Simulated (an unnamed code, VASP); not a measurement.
**Al4Ni: VASP beside the unnamed code**

```
CELL_PARAMETERS angstrom
4.07101 0.00000 0.00000
0.00000 4.07101 0.00000
0.00000 0.00000 9.51189
ATOMIC_POSITIONS crystal
Al 0.00000 0.00000 0.00000
Al 0.50000 0.50000 0.00000
Al 0.00000 0.50000 0.50149
Al 0.50000 0.00000 0.49851
Al 0.00000 0.00000 0.29053
Al 0.50000 0.50000 0.29053
Al 0.50000 0.50000 0.70947
Al 0.00000 0.00000 0.70947
Ni 0.00000 0.50000 0.15036
Ni 0.50000 0.00000 0.84964
```

Change from the starting cell: species swapped into the Be4B type (P4/nmm, No. 129).

Alike in both runs: functional PBE; k mesh 8 × 8 × 4; occupations gaussian, width 0.1 eV; no spin polarisation.

The unnamed code relaxed the structure, and its values are those at the end. VASP's run is a single point on that final structure, the one shown.

```csv
,VASP,unnamed code
version,VASP 6.6.1,unnamed code
potentials or method,"VASP PAW PBE potentials, release 64 (Al, Ni)","scalar-relativistic, plane waves, PAW"
plane-wave cutoff (eV),520,420
valence electrons in the cell,44,60
```

|  | VASP | unnamed code | unnamed code less VASP |
| --- | --- | --- | --- |
| gap on the k mesh at the Fermi level (eV) | none | none | - |
| pressure (GPa) | 0.1 | 0.0 | -0.05 |
| rms of the force components (eV/Å) | 0.007 | 0.000 | -0.0066 |

A gap of «none» marks a metal or a gap that the smearing closes. VASP's potentials hold 44 valence electrons a cell and the unnamed code's 60, so a difference there can come from the potentials and not from the codes.

Run times:

|  | VASP | unnamed code |
| --- | --- | --- |
| wall time | not given | 181 s |
| run on | 1 core | 1 thread |
| processor | AMD EPYC 9R45 (Zen 5) | Intel Xeon Platinum 8375C (Ice Lake) |
| launch command | `mpirun -np 1 vasp_std > vasp.out` | `dft run input.yaml --threads 1 --pin off --max-ram 2560MiB --backend cpu --events-out ev --progress --plain --runs-dir out` |

Each time is that of a single run on a host shared with other jobs, which can slow it. The unnamed code's time covers its whole relaxation, of 13 steps. The unnamed code was a development build.
